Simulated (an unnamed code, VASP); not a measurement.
# One calculation of Al, two programs

Contents of INCAR:

```
SYSTEM = Al
ALGO     = Normal         ! electronic algorithm
DIPOL    = 0.5 0.5 0.655
EDIFF    = 1E-6           ! SCF threshold, eV
ENCUT    = 400            ! plane-wave cutoff, eV
GGA      = PE             ! functional
GGA_COMPAT= .FALSE.      
IDIPOL   = 3            
ISIF     = 2              ! what is computed and relaxed
ISMEAR   = 1              ! smearing method
LASPH    = .TRUE.         ! aspherical terms in the spheres
LCHARG   = .FALSE.        ! write CHGCAR
LDIPOL   = .TRUE.       
LREAL    = .FALSE.        ! projectors in reciprocal space
LWAVE    = .FALSE.        ! write WAVECAR
NBANDS   = 30             ! bands
NELM     = 120            ! most SCF steps
NELMDL   = -8           
PREC     = Accurate       ! precision mode
SIGMA    = 0.1            ! smearing width, eV
```

The input KPOINTS:

```
k-points
0
G
  9 9 1
  0 0 0
```

Contents of POSCAR:

```
Al
1.0
    4.8111003134      0.0000000000      0.0000000000
   -2.4055501567      4.1665350613      0.0000000000
    0.0000000000      0.0000000000     28.4975475017
Al
12
Direct
    0.1251678942      0.8607761753      0.5162150375
    0.4946004340      0.5397898151      0.5373590472
    0.8182762442      0.2055477274      0.5280247391
    0.4964461124      0.8762815857      0.6125691032
    0.8397543440      0.5392618957      0.6114775449
    0.1610896411      0.1991573986      0.6146839542
    0.8352643458      0.8776167361      0.6979650362
    0.1701367148      0.5469370998      0.6975793702
    0.5044108407      0.2128456715      0.6976028441
    0.1651901553      0.8750792836      0.7824464875
    0.4976503511      0.5404958718      0.7822419955
    0.8320081443      0.2078610184      0.7823033074
```

Input for the unnamed code:

```yaml
crystal:
  lattice:
    - [4.8111003134, 0.0, 0.0]
    - [-2.4055501567, 4.1665350613, 0.0]
    - [0.0, 0.0, 28.4975475017]
  atoms:
    - { symbol: Al, position: [0.1251678942, 0.8607761753, 0.5162150375] }
    - { symbol: Al, position: [0.494600434, 0.5397898151, 0.5373590472] }
    - { symbol: Al, position: [0.8182762442, 0.2055477274, 0.5280247391] }
    - { symbol: Al, position: [0.4964461124, 0.8762815857, 0.6125691032] }
    - { symbol: Al, position: [0.839754344, 0.5392618957, 0.6114775449] }
    - { symbol: Al, position: [0.1610896411, 0.1991573986, 0.6146839542] }
    - { symbol: Al, position: [0.8352643458, 0.8776167361, 0.6979650362] }
    - { symbol: Al, position: [0.1701367148, 0.5469370998, 0.6975793702] }
    - { symbol: Al, position: [0.5044108407, 0.2128456715, 0.6976028441] }
    - { symbol: Al, position: [0.1651901553, 0.8750792836, 0.7824464875] }
    - { symbol: Al, position: [0.4976503511, 0.5404958718, 0.7822419955] }
    - { symbol: Al, position: [0.8320081443, 0.2078610184, 0.7823033074] }
basis:
  ecutwfc: 420
kpoints:
  mp_grid: { grid: [9, 9, 1] }
hamiltonian:
  xc: pbe
  pseudopotentials: { kind: paw, paw: { folder: soft_1 } }
scf:
  occupations: { method: methfessel_paxton, width: 0.1 }
  n_extra_bands: 10
  max_iter: 160
output:
  forces: true
  eigenvalues: true
efield:
  axis: 3
  dipole_correction: true
```

Alike in both runs: task single point; functional PBE; k mesh 9 × 9 × 1; occupations methfessel-paxton of order 1, width 0.1 eV; no spin polarisation.

|  | VASP | unnamed code |
| --- | --- | --- |
| version | VASP 6.6.1 | unnamed code |
| potentials or method | VASP PAW PBE potentials, release 64 (Al) | scalar-relativistic, plane waves, PAW |
| plane-wave cutoff (eV) | 400 | 420 |
| valence electrons in the cell | 36 | 36 |

```tsv
	VASP	unnamed code	unnamed code less VASP
gap on the k mesh at the Fermi level (eV)	none	none	-
rms of the force components (eV/Å)	0.188	0.188	0.0000
```

Atom by atom the forces differ by 0.000 eV/Å (rms over components). A gap of «none» marks a metal or a gap that the smearing closes.

How long it took:

|  | unnamed code | VASP |
| --- | --- | --- |
| wall time | 2.7 s | not given |
| run on | 2 threads | 1 core |
| processor | AMD EPYC 7R13 (Zen 3) | virtual AMD Turin |
| GPUs | 1 NVIDIA H100 GPU | none |
| launch command | not recorded | `mpirun -np 1 vasp_std > vasp.out` |

Each time is that of a single run on a host shared with other jobs, which can slow it. A run may also have computed things that aren't shown. The unnamed code was a development build.
